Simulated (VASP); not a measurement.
Input of a VASP 6.6.1 run:

INCAR

```
SYSTEM = Ta2N
  PREC = Accurate
  ENCUT = 520
  EDIFF = 1E-6
  ISMEAR = -1
  SIGMA = 0.05
  LREAL = .FALSE.
  LASPH = .TRUE.
  NELM = 200
  ALGO = Normal
  ISIF = 2
  LWAVE = .FALSE.
  LCHARG = .FALSE.
  LNONCOLLINEAR = .TRUE.
  MAGMOM = 0 0 0 0 0 0 0 0 0
  LORBIT = 11
  LSORBIT = .TRUE.
  GGA_COMPAT = .FALSE.
  LORBMOM = .TRUE.
  LMAXMIX = 4
  LDIPOL = .TRUE.
  IDIPOL = 3
  DIPOL = 0.5 0.5 0.500
  GGA = PE
  NBANDS = 40
  NELMDL = -8
```

KPOINTS

```
Automatic mesh
0
G
  15 15 1
  0 0 0
```

The input POSCAR:

```
Ta2N
1.0
    3.0899281499      0.0000000000      0.0000000000
   -1.5449640750      2.6759562737      0.0000000000
    0.0000000000      0.0000000000     18.3439000000
N Ta
1 2
Direct
    0.0000000000      0.0000000000      0.5000000000
    0.3333333333      0.6666666667      0.5638864378
    0.6666666667      0.3333333333      0.4361135622
```

Potentials or basis: VASP PAW PBE potentials, release 64 (N, Ta_pv).

Run with:

```bash
$ cat potpaw_PBE.64/N/POTCAR potpaw_PBE.64/Ta_pv/POTCAR > POTCAR
$ mpirun -np 1 vasp_ncl > vasp.out
```

Problem. Estimate the net moment.

Solution. 0.00 μB per cell.

Problem. Estimate the largest force.

Solution. 0.055 eV/Å.

Forces in eV/Å, atoms in the order of the input:
```
N    0.000  0.000  0.000
Ta   0.000  0.000  0.055
Ta   0.000  0.000 -0.055
```

The PBE single point with spin-orbit coupling behind this (3 atoms in its input) took 13 min of wall time on one MPI rank of Intel Xeon 8259CL. The host was shared with other jobs.
